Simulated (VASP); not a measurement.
# Si20BH8 in VASP: single point with PBEsol

Aim: the single point of Si20BH8 with PBEsol.

Program: VASP 6.6.1. These are calculated values, not measurements. Logs are shortened: lines on timing, memory, paths and dates and some standing lists are left out, and cuts for length are marked.

**1. The cell of the first run**

The cell holds a slab with vacuum, 29 atoms: a = 7.679 Å, b = 7.679 Å, c = 18.256 Å, α = 90.00°, β = 90.00°, γ = 90.00°.

**2. Single point, PBEsol, collinear spin, zero start**

INCAR

```
SYSTEM = Si20BH8
PREC     = Accurate       ! precision mode
ENCUT    = 420            ! plane-wave cutoff, eV
EDIFF    = 1E-6           ! SCF threshold, eV
ISMEAR   = 0              ! smearing method
SIGMA    = 0.05           ! smearing width, eV
LREAL    = .FALSE.        ! projectors in reciprocal space
LASPH    = .TRUE.         ! aspherical terms in the spheres
NELM     = 200            ! most SCF steps
ALGO     = Normal         ! electronic algorithm
ISIF     = 2              ! what is computed and relaxed
LWAVE    = .FALSE.        ! write WAVECAR
LCHARG   = .FALSE.        ! write CHGCAR
ISPIN    = 2              ! spin polarisation
MAGMOM   = 0 0 0 0 0 0 0 0 0 0 0 0 0 0 0 0 0 0 0 0 0 0 0 0 0 0 0 0 0 ! initial moments
LORBIT   = 11             ! projections on sites
GGA      = PS             ! functional
NBANDS   = 70             ! bands
GGA_COMPAT= .FALSE.      
NELMDL   = -8
```

KPOINTS

```
Automatic mesh
0
G
  2 2 1
  0 0 0
```

POSCAR

```
Si20BH8
1.0
    7.6791800000      0.0000000000      0.0000000000
    0.0000000000      7.6791800000      0.0000000000
    0.0000000000      0.0000000000     18.2555000000
H Si B
8 20 1
Direct
    0.4093920184      0.0000000000      0.0547780121
    0.0906079816      0.0000000000      0.0547780121
    0.9093920184      0.0000000000      0.0547780121
    0.5906079816      0.0000000000      0.0547780121
    0.4093920184      0.5000000000      0.0547780121
    0.0906079816      0.5000000000      0.0547780121
    0.9093920184      0.5000000000      0.0547780121
    0.5906079816      0.5000000000      0.0547780121
    0.2500000000      0.0000000000      0.1021883816
    0.7500000000      0.0000000000      0.1021883816
    0.2500000000      0.5000000000      0.1021883816
    0.7500000000      0.5000000000      0.1021883816
    0.2401535060      0.2498342271      0.1728710799
    0.7549182335      0.2495709177      0.1725770864
    0.2489793181      0.7500266956      0.1778692449
    0.7557736633      0.7509881263      0.1789813481
   -0.0044227378      0.2613517329      0.2512329983
    0.4971369339      0.2345939280      0.2366962285
    0.0049148477      0.7553986233      0.2579411136
    0.5012190104      0.7544808170      0.2514189148
    0.0247433971      0.0151673746      0.3294042343
    0.4787508562      0.0099160327      0.3239561228
    0.0107482830      0.5010680828      0.3352767111
    0.4971696197      0.4792316367      0.3081976391
    0.2599648660      0.0746558877      0.4116800964
    0.7490426061      0.1164521472      0.3560838104
    0.2731363245      0.3855785383      0.3909839774
    0.7371613896      0.4122586005      0.3885991071
    0.5032414919      0.4495177871      0.4229544521
```

Potentials or basis: VASP PAW PBE potentials, release 64 (H, Si, B).

Started as:

```
$ cat potpaw_PBE.64/H/POTCAR potpaw_PBE.64/Si/POTCAR potpaw_PBE.64/B/POTCAR > POTCAR
$ mpirun -np 1 vasp_std > vasp.out
```

OUTCAR:

```text
SYSTEM = Si20BH8
   PREC = Accurate
   ENCUT = 420
   EDIFF = 1E-6
   ISMEAR = 0
   LREAL = .FALSE.
   LASPH = .TRUE.
   NELM = 200
   ISIF = 2
   ISPIN = 2
   LORBIT = 11
   GGA = PS
   NELMDL = -8

 ion  position               nearest neighbor table
   1  0.409  0.000  0.055-   9 1.50
   2  0.091  0.000  0.055-   9 1.50
   3  0.909  0.000  0.055-  10 1.50
   4  0.591  0.000  0.055-  10 1.50
   5  0.409  0.500  0.055-  11 1.50
   6  0.091  0.500  0.055-  11 1.50
   7  0.909  0.500  0.055-  12 1.50
   8  0.591  0.500  0.055-  12 1.50
   9  0.250  0.000  0.102-   1 1.50   2 1.50  13 2.31  15 2.37
  10  0.750  0.000  0.102-   3 1.50   4 1.50  14 2.31  16 2.37
  11  0.250  0.500  0.102-   5 1.50   6 1.50  13 2.32  15 2.37
  12  0.750  0.500  0.102-   7 1.50   8 1.50  14 2.31  16 2.38
  13  0.240  0.250  0.173-  18 2.29   9 2.31  11 2.32  17 2.36
  14  0.755  0.250  0.173-  18 2.30  10 2.31  12 2.31  17 2.34
  15  0.249  0.750  0.178-  20 2.36   9 2.37  11 2.37  19 2.38
  16  0.756  0.751  0.179-  20 2.36  10 2.37  12 2.38  19 2.40
  17  0.996  0.261  0.251-  14 2.34  13 2.36  21 2.38  23 2.40  26 2.91
  18  0.497  0.235  0.237-  24 2.29  13 2.29  14 2.30  22 2.35  26 3.05
  19  0.005  0.755  0.258-  15 2.38  21 2.39  16 2.40  23 2.41
  20  0.501  0.754  0.251-  24 2.35  15 2.36  16 2.36  22 2.37
  21  0.025  0.015  0.329-  26 2.31  17 2.38  19 2.39  25 2.39
  22  0.479  0.010  0.324-  26 2.31  18 2.35  20 2.37  25 2.37
  23  0.011  0.501  0.335-  17 2.40  19 2.41  28 2.41  27 2.43
  24  0.497  0.479  0.308-  29 2.11  18 2.29  20 2.35  27 2.40  28 2.41
  25  0.260  0.075  0.412-  22 2.37  21 2.39  27 2.42
  26  0.749  0.116  0.356-  22 2.31  21 2.31  28 2.35  17 2.91  18 3.05
  27  0.273  0.386  0.391-  29 1.92  24 2.40  25 2.42  23 2.43
  28  0.737  0.412  0.389-  29 1.92  26 2.35  24 2.41  23 2.41
  29  0.503  0.450  0.423-  28 1.92  27 1.92  24 2.11

  LATTYP: Found a simple tetragonal cell.
 ALAT       =     7.6791800000
 C/A-ratio  =     2.3772720525

  Lattice vectors:

 A1 = (   7.6791800000,   0.0000000000,   0.0000000000)
 A2 = (   0.0000000000,   7.6791800000,   0.0000000000)
 A3 = (   0.0000000000,   0.0000000000,  18.2555000000)

Analysis of symmetry for initial positions (statically):
=====================================================================
 Subroutine PRICEL returns:
 Original cell was already a primitive cell.

 Routine SETGRP: Setting up the symmetry group for a
 simple tetragonal supercell.

 Subroutine GETGRP returns: Found  1 space group operations
 (whereof  1 operations were pure point group operations)
 out of a pool of 16 trial point group operations.

The static configuration has the point symmetry C_1 .

Analysis of symmetry for dynamics (positions and initial velocities):
=====================================================================
 Subroutine PRICEL returns:
 Original cell was already a primitive cell.

 Routine SETGRP: Setting up the symmetry group for a
 simple tetragonal supercell.

 Subroutine GETGRP returns: Found  1 space group operations
 (whereof  1 operations were pure point group operations)
 out of a pool of 16 trial point group operations.

The dynamic configuration has the point symmetry C_1 .

Analysis of structural, dynamic, and magnetic symmetry:
=====================================================================
 Subroutine PRICEL returns:
 Original cell was already a primitive cell.

 Routine SETGRP: Setting up the symmetry group for a
 simple tetragonal supercell.

 Subroutine GETGRP returns: Found  1 space group operations
 (whereof  1 operations were pure point group operations)
 out of a pool of 16 trial point group operations.

The overall configuration has the point symmetry C_1 .

 Subroutine INISYM returns: Found  1 space group operations
 (whereof  1 operations are pure point group operations),
 and found     1 'primitive' translations

----------------------------------------------------------------------------------------

                                     Primitive cell

  volume of cell :    1076.5233

  direct lattice vectors                    reciprocal lattice vectors
     7.679180000  0.000000000  0.000000000     0.130222237  0.000000000  0.000000000
     0.000000000  7.679180000  0.000000000     0.000000000  0.130222237  0.000000000
     0.000000000  0.000000000 18.255500000     0.000000000  0.000000000  0.054778012

  length of vectors
     7.679180000  7.679180000 18.255500000     0.130222237  0.130222237  0.054778012

[... 98 lines left out ...]
   dimension x,y,z NGX =    54 NGY =   54 NGZ =  126
   dimension x,y,z NGXF=   108 NGYF=  108 NGZF=  252
   ions per type =               8  20   1
   NGX,Y,Z   is equivalent  to a cutoff of  11.69, 11.69, 11.47 a.u.
   NGXF,Y,Z  is equivalent  to a cutoff of  23.38, 23.38, 22.95 a.u.
 SYSTEM =  Si20BH8
   PREC   = accura    normal or accurate (medium, high low for compatibility)
   ISTART =      0    job   : 0-new  1-cont  2-samecut
   ICHARG =      2    charge: 1-file 2-atom 10-const
   ISPIN  =      2    spin polarized calculation?
   LNONCOLLINEAR =      F non collinear calculations
   LSORBIT =      F    spin-orbit coupling
   LASPH  =      T    aspherical Exc in radial PAW
   ENCUT  =  420.0 eV  30.87 Ry    5.56 a.u.  12.83 12.83 30.51*2*pi/ulx,y,z
   NELM   =    200;   NELMIN=  2; NELMDL= -8     # of ELM steps
   EDIFF  = 0.1E-05   stopping-criterion for ELM
   LREAL  =      F    real-space projection
   EDIFFG = 0.1E-04   stopping-criterion for IOM
   NSW    =      0    number of steps for IOM
   IBRION =     -1    ionic relax: 0-MD 1-quasi-New 2-CG
   NFREE  =      0    steps in history (QN), initial steepest desc. (CG)
   ISIF   =      2    stress and relaxation
   ISYM   =      2    0-nonsym 1-usesym 2-fastsym
   POTIM  = 0.5000    time-step for ionic-motion
   TEBEG  =    0.0;   TEEND  =   0.0 temperature during run
   PSTRESS=    0.0 pullay stress
   NELECT =      91.0000    total number of electrons
   NUPDOWN=      -1.0000    fix difference up-down
   EMIN   =  10.00;   EMAX   =-10.00  energy-range for DOS
   EFERMI =   0.00;   METHOD = LEGACY
   ISMEAR =     0;   SIGMA  =   0.05  broadening in eV -4-tet -1-fermi 0-gaus
   EFERMI_NEDOS =   21; number of points for ismear=-14 and -15
   IALGO  =     38    algorithm
   IMIX   =      4    mixing-type and parameters
     AMIX     =   0.40;   BMIX     =  1.00
     AMIX_MAG =   1.60;   BMIX_MAG =  1.00
  volume/ion in A,a.u.               =      37.12       250.51
  Fermi-wavevector in a.u.,A,eV,Ry     =   0.718479  1.357729  7.023494  0.516212
  Thomas-Fermi vector in A             =   1.807428
   LORBIT       =     11    0 simple, 1 ext, 2 COOP (PROOUT), +10 PAW based schemes
   GGA     = PS    functional components
   LHFCALC =     F    Hartree Fock is set to
   AEXX    =    0.0000 exact exchange contribution
   IVDW    =     0    specifies the selected vdW correction
   LEPSILON=     F    determine dielectric tensor
   LRPA    =     F    only Hartree local field effects (RPA)
 spin polarized calculation
 Gauss-broadening in eV      SIGMA  =   0.05
  energy-cutoff  :      420.00
  volume of cell :     1076.52
 maximum number of plane-waves:     21108
 NGX is ok and might be reduce to    54

 number of electron      91.0000010 magnetization       0.0000000

 number of electron      91.0000010 magnetization      -0.0000000

 Free energy of the ion-electron system (eV)
  ---------------------------------------------------
  ext. energy  EPLUGINS =         0.00000000
  ---------------------------------------------------
  free energy    TOTEN  =      -138.68110136 eV

  energy without entropy =     -138.68110059  energy(sigma->0) =     -138.68110098

 E-fermi :  -0.5194     XC(G=0):  -4.6346

 val. band max:       -0.6759993966   @ k =   0.0000   0.0000   0.0000
 cond. band min:      -0.3628090710   @ k =   0.0000   0.0000   0.0000
 fundamental gap:      0.3131903255
 Fermi energy:        -0.5194021333

 spin component 1

 k-point     1 :       0.0000    0.0000    0.0000
  band No.  band energies     occupation
      1     -12.5776      1.00000
      2     -11.5101      1.00000
      3     -10.8021      1.00000
      4     -10.4401      1.00000
      5     -10.3605      1.00000
      6     -10.2785      1.00000
[... 229 lines left out ...]
     56       2.4786      0.00000
     57       2.6562      0.00000
 Fermi energy:        -0.5194021333

 spin component 2

 k-point     1 :       0.0000    0.0000    0.0000
  band No.  band energies     occupation
      1     -12.5776      1.00000
      2     -11.5101      1.00000
      3     -10.8021      1.00000
      4     -10.4401      1.00000
      5     -10.3605      1.00000
      6     -10.2785      1.00000
[... 229 lines left out ...]
     56       2.4785      0.00000
     57       2.6562      0.00000
 [bands above 57 left out]

------------------------ aborting loop because EDIFF is reached ----------------------------------------

  FORCE on cell =-STRESS in cart. coord.  units (eV):
  Direction    XX          YY          ZZ          XY          YZ          ZX
  --------------------------------------------------------------------------------------
  -------------------------------------------------------------------------------------
  Total       12.0352840     -1.8941548      0.2555149      0.2705312      0.0175395      0.0043686
  in kB       17.9119760     -2.8190490      0.3802799      0.4026286      0.0261038      0.0065018
  external PRESSURE =       5.1577356 kB  Pullay stress =       0.0000000 kB

 VOLUME and BASIS-vectors are now :
 -----------------------------------------------------------------------------
  energy-cutoff  :      420.00
  volume of cell :     1076.52
      direct lattice vectors                 reciprocal lattice vectors
     7.679180000  0.000000000  0.000000000     0.130222237  0.000000000  0.000000000
     0.000000000  7.679180000  0.000000000     0.000000000  0.130222237  0.000000000
     0.000000000  0.000000000 18.255500000     0.000000000  0.000000000  0.054778012

 POSITION                                       TOTAL-FORCE (eV/Angst)
 -----------------------------------------------------------------------------------
      3.14379      0.00000      1.00000        -0.464232      0.010101      0.008507
      0.69580      0.00000      1.00000         0.471568     -0.154598     -0.135294
      6.98338      0.00000      1.00000        -0.478011     -0.133113     -0.135666
      4.53539      0.00000      1.00000         0.458352     -0.047318      0.019308
      3.14379      3.83959      1.00000        -0.470547      0.028188     -0.016766
      0.69580      3.83959      1.00000         0.484692      0.104082     -0.101555
[... 21 lines left out ...]
      5.66079      3.16581      7.09407         0.048886      0.001805      0.005554
      3.86448      3.45193      7.72125         0.003682      0.019775      0.026648
 -----------------------------------------------------------------------------------
    total drift:                                0.000127     -0.000065      0.001847

  FREE ENERGIE OF THE ION-ELECTRON SYSTEM (eV)
  ---------------------------------------------------
  free  energy   TOTEN  =      -138.6811013632 eV

  energy  without entropy=     -138.6811005876  energy(sigma->0) =     -138.68110098

 total charge

# of ion       s       p       d       tot
------------------------------------------
    1        0.558   0.018   0.000   0.575
    2        0.560   0.018   0.000   0.577
    3        0.560   0.018   0.000   0.578
    4        0.557   0.018   0.000   0.575
    5        0.557   0.018   0.000   0.575
    6        0.559   0.018   0.000   0.577
[... 21 lines left out ...]
   28        0.758   0.926   0.000   1.683
   29        0.738   1.011   0.000   1.749
--------------------------------------------------
tot         20.418  19.771   0.000  40.189

 magnetization (x)

# of ion       s       p       d       tot
------------------------------------------
    1        0.000  -0.000   0.000   0.000
    2        0.000   0.000   0.000   0.000
    3       -0.000  -0.000   0.000  -0.000
    4       -0.000   0.000   0.000   0.000
    5       -0.000   0.000   0.000   0.000
    6        0.000  -0.000   0.000   0.000
[... 21 lines left out ...]
   28       -0.000   0.000   0.000   0.000
   29        0.000  -0.000   0.000  -0.000
--------------------------------------------------
tot         -0.000   0.000   0.000   0.000
```

Wall time 22 min (1 thread of Intel Xeon Platinum 8375C at 2.90GHz (Ice Lake), shared host); peak memory 1.2 GiB.

What came out:

```
Free energy                                           : -138.6811 eV
Largest force                                         : 0.533 eV/Å
Net moment                                            : 0.00 μB per cell
Valence electrons inside the program's atomic spheres : H 0.57, 0.58 (each value once); Si 1.75, 1.72, 1.73, 1.69, 1.67, 1.65, 1.68, 1.63, 1.71, 1.64, 1.66 (each value once); B 1.75
```

Forces in eV/Å, atoms in the order of the input:
```
H   -0.464  0.010  0.009
H    0.472 -0.155 -0.135
H   -0.478 -0.133 -0.136
H    0.458 -0.047  0.019
H   -0.471  0.028 -0.017
H    0.485  0.104 -0.102
H   -0.464  0.082 -0.067
H    0.474  0.113 -0.022
Si  -0.410 -0.211  0.066
Si   0.463 -0.250  0.082
Si  -0.181  0.198  0.093
Si   0.112  0.259  0.165
Si  -0.014  0.002 -0.002
Si   0.006  0.003  0.008
Si   0.000  0.000 -0.004
Si   0.009 -0.002  0.002
Si   0.011 -0.012 -0.002
Si   0.019  0.005 -0.004
Si   0.000  0.001  0.005
Si  -0.005  0.002  0.000
Si   0.000 -0.001 -0.012
Si  -0.011 -0.020  0.022
Si  -0.003  0.007  0.002
Si  -0.022  0.014 -0.003
Si   0.003 -0.010  0.011
Si  -0.012 -0.004 -0.004
Si  -0.028 -0.003 -0.005
Si   0.049  0.002  0.006
B    0.004  0.020  0.027
```

Caveat: the k points lie up to 0.41 Å⁻¹ apart; there is no dipole correction, which matters where the two faces differ; no moment was typed at the start, so none could form; the PAW data sets were made with another functional, which shifts forces and pressure a little.
